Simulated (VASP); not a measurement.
Wanted: the native input for a VASP 6.6.1 run.

| Quantity | Value |
| --- | --- |
| Task | single point |
| Functional | PBEsol |
| Potentials or basis | VASP PAW PBE potentials, release 64 (Ga_d, N) |
| Cutoff | 520 eV |
| k mesh | 1 × 1 × 17 |
| Occupations | gaussian, width 0.05 eV |
| Spin | collinear spin |
| Starting moments | [1.0, 0.0, 0.0, 1.0, 1.0, 0.0, 0.0, 1.0] μB |
| Dipole correction | no |
| Further INCAR settings | ALGO = Normal; EDIFF = 1e-07; NBANDS = 50 |

The structure of GaN lies in POSCAR:

```
GaN
1.0
   18.2000000000      0.0000000000      0.0000000000
    0.0000000000      9.3000000000      0.0000000000
    0.0000000000      0.0000000000      3.1825416524
Ga N
4 4
Direct
    0.2980833759      0.5000000000      0.5000000000
    0.4495208440      0.5000000000      0.0000000000
    0.6009583121      0.5000000000      0.5000000000
    0.7523957802      0.5000000000      0.0000000000
    0.2476042198      0.5000000000      0.0000000000
    0.3990416879      0.5000000000      0.5000000000
    0.5504791560      0.5000000000      1.0000000000
    0.7019166241      0.5000000000      0.5000000000
```

The input as run:

INCAR

```
PREC     = Accurate       # precision mode
ENCUT    = 520            # plane-wave cutoff, eV
EDIFF    = 1E-7           # SCF threshold, eV
ISMEAR   = 0              # smearing method
SIGMA    = 0.05           # smearing width, eV
LREAL    = F              # projectors in reciprocal space
LASPH    = T              # aspherical terms in the spheres
NELM     = 150            # most SCF steps
ALGO     = Normal         # electronic algorithm
ISIF     = 2              # what is computed and relaxed
LWAVE    = F              # write WAVECAR
LCHARG   = F              # write CHGCAR
ISPIN    = 2              # spin polarisation
MAGMOM   = 1 0 0 1 1 0 0 1 # initial moments
LORBIT   = 11             # projections on sites
GGA      = PS             # functional
NBANDS   = 50             # bands
```

KPOINTS

```
Automatic mesh
0
Gamma
  1 1 17
```

Potentials or basis: VASP PAW PBE potentials, release 64 (Ga_d, N).

Run with:

```console
$ cat potpaw_PBE.64/Ga_d/POTCAR potpaw_PBE.64/N/POTCAR > POTCAR
$ mpirun -np 1 vasp_std > vasp.out
```

Results of the run:

```yaml
Largest_force: 1.246 eV/Å
Net_moment: 1.67 μB per cell
Site_moments: Ga +0.02, +0.01, +0.04, +0.24; N +0.52, +0.07, +0.03, +0.15 μB
Valence_electrons_inside_the_program's_atomic_spheres: Ga 11.96, 11.95, 11.74 (each value once); N 3.57, 3.72, 3.73 (each value once)
```

Caveat: a moment this small can come from the mesh or the smearing; the PAW data sets were made with another functional, which shifts forces and pressure a little.

Run time: 13 min on 1 thread of Intel(R) Xeon(R) Platinum 8488C (Sapphire Rapids) (shared host), peak memory 0.9 GiB.
